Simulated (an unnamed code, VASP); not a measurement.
SiGe: VASP beside the unnamed code

```xyz
4
Lattice="3.7634 0.0000 0.0000 -1.8817 3.2592 0.0000 0.0000 0.0000 6.2195" Properties=species:S:1:pos:R:3 pbc="T T T"
Si    1.8817    1.0864    5.4390
Si    0.0000    2.1728    2.3292
Ge    1.8817    1.0864    3.0642
Ge    0.0000    2.1728   -0.0455
```

Alike in both runs: task single point; functional LDA; k mesh 12 × 12 × 6; occupations gaussian, width 0.03 eV; no spin polarisation.

|  | VASP | unnamed code |
| --- | --- | --- |
| version | VASP 6.6.1 | unnamed code |
| potentials or method | VASP PAW LDA potentials, release 64 (Si, Ge_d), cutoff 520 eV | scalar-relativistic, plane waves, PAW |
| valence electrons in the cell | 36 | 36 |

|  | VASP | unnamed code | unnamed code less VASP |
| --- | --- | --- | --- |
| gap on the k mesh at the Fermi level (eV) | 0.20 | 0.20 | -0.001 |
| least direct gap on the mesh (eV) | 0.69 | 0.67 | -0.016 |
| pressure (GPa) | 8.9 | 8.8 | -0.13 |
| traceless stress, the component that is largest in VASP (GPa) | -2.75 | -2.74 | +0.016 |
| rms of the force components (eV/Å) | 0.404 | 0.404 | -0.0005 |

LDA's correlation is that of Perdew and Zunger in VASP and of Perdew and Wang (1992) in the unnamed code. Atom by atom the forces differ by 0.000 eV/Å (rms over components).

Cost of the runs:

- unnamed code: 28 s of wall time on 1 thread of an Arm Neoverse N1, started by `dft run input.yaml --threads 1 --pin off --max-ram 2048MiB --backend cpu --events-out ev --progress --plain --runs-dir out`.

Each run was timed once on a host shared with other jobs, which can slow it. A run may also have computed things that aren't shown. The unnamed code was a development build. These times show the scale of the cost.
